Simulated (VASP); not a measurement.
# CmSe (R-3m) in VASP: single point with PBEsol

Aim: the single point of CmSe with PBEsol.

All numbers are computed with VASP 6.6.1; they aren't measurements. Logs are shortened: lines on timing, memory, paths and dates and some standing lists are left out, and cuts for length are marked.

## (1) The cell of the first run

The structure is trigonal, space group R-3m (No. 166). The conventional cell has a = 4.069 Å, b = 4.069 Å, c = 10.023 Å, α = 90.00°, β = 90.00°, γ = 120.00°. Within 3.8 Å of Cm (site symmetry -3m) lie 6 Se at 2.88 Å. Within 3.8 Å of Se (site symmetry -3m) lie 6 Cm at 2.88 Å.

## (2) Single point, PBEsol, collinear spin (23.95 Å³/atom)

File INCAR:

```
PREC = Accurate
ENCUT = 520
EDIFF = 1E-7
ISMEAR = 0
SIGMA = 0.05
LREAL = F
LASPH = T
NELM = 150
ALGO = Fast
ISIF = 2
LWAVE = F
LCHARG = F
ISPIN = 2
MAGMOM = 6.98 0
LORBIT = 11
LMAXMIX = 6
GGA = PS
NBANDS = 23
```

File KPOINTS:

```
Automatic mesh
0
Gamma
  8 8 8
```

File POSCAR:

```
CmSe
1.0
    2.0342706555      1.1744867105      3.3409567568
   -2.0342706555      1.1744867105      3.3409567568
    0.0000000000     -2.3489734211      3.3409567568
Cm Se
1 1
Direct
    0.5000000000      0.5000000000      0.5000000000
    0.0000000000      0.0000000000      0.0000000000
```

Potentials or basis: VASP PAW PBE potentials, release 64 (Cm, Se).

Run with:

```sh
$ cat potpaw_PBE.64/Cm/POTCAR potpaw_PBE.64/Se/POTCAR > POTCAR
$ mpirun -np 1 vasp_std > vasp.out
```

OUTCAR:

```text
PREC = Accurate
   ENCUT = 520
   EDIFF = 1E-7
   ISMEAR = 0
   LREAL = F
   LASPH = T
   NELM = 150
   ISIF = 2
   ISPIN = 2
   LORBIT = 11
   GGA = PS

 ion  position               nearest neighbor table
   1  0.500  0.500  0.500-   2 2.88   2 2.88   2 2.88   2 2.88   2 2.88   2 2.88
   2  0.000  0.000  0.000-   1 2.88   1 2.88   1 2.88   1 2.88   1 2.88   1 2.88

  LATTYP: Found a trigonal (rhomboedric) cell.
 ALAT       =     4.0840749484
 COS(alpha) =     0.5037962321

  Lattice vectors:

 A1 = (   2.0342706555,   1.1744867105,   3.3409567568)
 A2 = (  -2.0342706555,   1.1744867105,   3.3409567568)
 A3 = (   0.0000000000,  -2.3489734211,   3.3409567568)

Analysis of symmetry for initial positions (statically):
=====================================================================
 Subroutine PRICEL returns:
 Original cell was already a primitive cell.

 Routine SETGRP: Setting up the symmetry group for a
 trigonal (rhombohedral) supercell.

 Subroutine GETGRP returns: Found 12 space group operations
 (whereof 12 operations were pure point group operations)
 out of a pool of 12 trial point group operations.

The static configuration has the point symmetry D_3d.

Analysis of symmetry for dynamics (positions and initial velocities):
=====================================================================
 Subroutine PRICEL returns:
 Original cell was already a primitive cell.

 Routine SETGRP: Setting up the symmetry group for a
 trigonal (rhombohedral) supercell.

 Subroutine GETGRP returns: Found 12 space group operations
 (whereof 12 operations were pure point group operations)
 out of a pool of 12 trial point group operations.

The dynamic configuration has the point symmetry D_3d.

Analysis of structural, dynamic, and magnetic symmetry:
=====================================================================
 Subroutine PRICEL returns:
 Original cell was already a primitive cell.

 Routine SETGRP: Setting up the symmetry group for a
 trigonal (rhombohedral) supercell.

 Subroutine GETGRP returns: Found 12 space group operations
 (whereof 12 operations were pure point group operations)
 out of a pool of 12 trial point group operations.

The overall configuration has the point symmetry D_3d.

 Subroutine INISYM returns: Found 12 space group operations
 (whereof 12 operations are pure point group operations),
 and found     1 'primitive' translations

[... 118 lines left out ...]
   LORBIT       =     11    0 simple, 1 ext, 2 COOP (PROOUT), +10 PAW based schemes
   GGA     = PS    functional components
   LHFCALC =     F    Hartree Fock is set to
   AEXX    =    0.0000 exact exchange contribution
   IVDW    =     0    specifies the selected vdW correction
   LEPSILON=     F    determine dielectric tensor
   LRPA    =     F    only Hartree local field effects (RPA)
 spin polarized calculation
 RMM-DIIS sequential band-by-band and
 Gauss-broadening in eV      SIGMA  =   0.05
  energy-cutoff  :      520.00
  volume of cell :       47.89
 maximum number of plane-waves:      1307
   NGX = 15   NGY = 15   NGZ = 15

 number of electron      24.0000000 magnetization       6.5927045

 Free energy of the ion-electron system (eV)
  ---------------------------------------------------
  ext. energy  EPLUGINS =         0.00000000
  ---------------------------------------------------
  free energy    TOTEN  =       -25.30960154 eV

  energy without entropy =      -25.30835990  energy(sigma->0) =      -25.30898072

 E-fermi :   9.2780     XC(G=0): -11.0963

 val. band max:        9.2740490420   @ k =   0.1250   0.0000  -0.0000
 cond. band min:       9.2916196714   @ k =   0.3750   0.3750   0.3750
 fundamental gap:      0.0175706294
 Fermi energy:         9.2780055959

 spin component 1

 k-point     1 :       0.0000    0.0000    0.0000
  band No.  band energies     occupation
      1     -42.9333      1.00000
      2     -12.7822      1.00000
      3     -12.7745      1.00000
      4     -12.7745      1.00000
      5      -5.7314      1.00000
      6       5.0789      1.00000
[... 613 lines left out ...]
     22      17.3396      0.00000
     23      18.8337      0.00000

 [... further k-points ...]

 spin component 2

 k-point     1 :       0.0000    0.0000    0.0000
  band No.  band energies     occupation
      1     -39.4345      1.00000
      2     -10.2593      1.00000
      3     -10.2512      1.00000
      4     -10.2512      1.00000
      5      -5.6905      1.00000
      6       6.0633      1.00000
[... 613 lines left out ...]
     22      18.1247      0.00000
     23      19.6842      0.00000

 [... further k-points ...]

------------------------ aborting loop because EDIFF is reached ----------------------------------------

  FORCE on cell =-STRESS in cart. coord.  units (eV):
  Direction    XX          YY          ZZ          XY          YZ          ZX
  --------------------------------------------------------------------------------------
  -------------------------------------------------------------------------------------
  Total       -0.2262767     -0.2262767     -0.2950206      0.0000000      0.0000000      0.0000000
  in kB       -7.5695760     -7.5695760     -9.8692457      0.0000000      0.0000000      0.0000000
  external PRESSURE =      -8.3361326 kB  Pullay stress =       0.0000000 kB

 VOLUME and BASIS-vectors are now :
 -----------------------------------------------------------------------------
  energy-cutoff  :      520.00
  volume of cell :       47.89
      direct lattice vectors                 reciprocal lattice vectors
     2.034270655  1.174486711  3.340956757     0.245788336  0.141905962  0.099771819
    -2.034270655  1.174486711  3.340956757    -0.245788336  0.141905962  0.099771819
     0.000000000 -2.348973421  3.340956757     0.000000000 -0.283811924  0.099771819

 POSITION                                       TOTAL-FORCE (eV/Angst)
 -----------------------------------------------------------------------------------
      0.00000     -0.00000      5.01144        -0.000000     -0.000000      0.000000
      0.00000      0.00000      0.00000         0.000000      0.000000     -0.000000
 -----------------------------------------------------------------------------------
    total drift:                               -0.000000      0.000000      0.000000

  FREE ENERGIE OF THE ION-ELECTRON SYSTEM (eV)
  ---------------------------------------------------
  free  energy   TOTEN  =       -25.3096015395 eV

  energy  without entropy=      -25.3083599026  energy(sigma->0) =      -25.30898072

 total charge

# of ion       s       p       d       f       tot
--------------------------------------------------
    1        2.134   6.238   0.780   7.127  16.278
    2        1.434   2.455   0.056   0.000   3.945
--------------------------------------------------
tot          3.569   8.692   0.835   7.127  20.223

 magnetization (x)

# of ion       s       p       d       f       tot
--------------------------------------------------
    1        0.015  -0.103   0.074   6.469   6.455
    2       -0.005  -0.042   0.003   0.000  -0.044
--------------------------------------------------
tot          0.010  -0.145   0.077   6.469   6.411
```

stdout:

```text
POSCAR found type information on POSCAR CmSe
 POSCAR found :  2 types and       2 ions
 scaLAPACK will be used
 -----------------------------------------------------------------------------
|                                                                             |
|                                                                             |
|     You enforced a specific xc type in the INCAR file but a different       |
|     I HOPE YOU KNOW WHAT YOU ARE DOING!                                     |
|                                                                             |
 -----------------------------------------------------------------------------

 LDA part: xc-table for (Slater+PW92), standard interpolation
 POSCAR, INCAR and KPOINTS ok, starting setup
 FFT: planning ... GRIDC
 FFT: planning ... GRID_SOFT
 FFT: planning ... GRID
 WAVECAR not read
 entering main loop
 num prob  num prob  num prob  num prob  num prob WARNING in EDDRMM: call to ZHEGV failed, returncode =   6  3     20
 num prob  num prob RMM:  25    -0.253096014502E+02   -0.84101E-07   -0.12739E-06  6712   0.417E-03    0.752E-04
WARNING in EDDRMM: call to ZHEGV failed, returncode =   6  3     19
WARNING in EDDRMM: call to ZHEGV failed, returncode =   6  3     18
 num prob  num prob  num prob  num prob  num prob  num prob  num prob  num prob  num prob  num prob WARNING in EDDRMM: call to ZHEGV failed, returncode =   6  3     17
 num prob  num prob  num prob  num prob  num prob  num prob  num prob  num prob  num prob  num prob  num prob  num prob RMM:  26    -0.253096015395E+02   -0.89359E-07   -0.86107E-07  5744   0.287E-03
```

Run time: 2.9 min. Hardware: 1 thread of Intel Xeon Platinum 8559C (Emerald Rapids), shared host; peak memory 0.29 GiB.

Results:

- Free energy: -25.3096 eV
- Pressure: -0.8 GPa
- Net moment: 6.59 μB per cell
- Site moments: Cm +6.46; Se -0.04 μB
- Valence electrons inside the program's atomic spheres: Cm 16.28; Se 3.94

Levels at points of the mesh, in eV from the Fermi level:
Spin up:
| k point | band 12 | band 13 | band 14 | band 15 | band 16 | band 17 | band 18 | band 19 |
| --- | --- | --- | --- | --- | --- | --- | --- | --- |
| (0.00, 0.00, 0.00) | -2.70 | -0.98 | -0.97 | -0.97 | -0.12 | -0.06 | -0.06 | 0.32 |
| (0.50, 0.00, 0.00) | -2.81 | -2.81 | -2.69 | -2.68 | 2.92 | 2.96 | 3.08 | 3.13 |
| (0.50, 0.50, 0.00) | -2.84 | -2.69 | -2.20 | -1.69 | -1.67 | 1.86 | 2.36 | 4.42 |
| (0.50, 0.50, 0.50) | -2.82 | -2.82 | -2.69 | -2.69 | 2.91 | 2.98 | 3.07 | 3.07 |
Spin down:
| k point | band 6 | band 7 | band 8 | band 9 | band 10 | band 11 | band 12 | band 13 |
| --- | --- | --- | --- | --- | --- | --- | --- | --- |
| (0.00, 0.00, 0.00) | -3.21 | -3.19 | -3.19 | 0.28 | 0.59 | 0.67 | 0.67 | 0.69 |
| (0.50, 0.00, 0.00) | -6.72 | -4.66 | -4.63 | 0.14 | 0.47 | 0.48 | 0.78 | 0.79 |
| (0.50, 0.50, 0.00) | -4.15 | -3.41 | -3.39 | -1.71 | 0.61 | 0.64 | 0.75 | 0.75 |
| (0.50, 0.50, 0.50) | -6.72 | -4.61 | -4.61 | 0.13 | 0.48 | 0.48 | 0.78 | 0.78 |

Caveat: the magnetic or orbital state may not be the lowest; the PAW data sets were made with another functional, which shifts forces and pressure a little; spin-orbit coupling is left out, which moves the levels of the heavy elements.
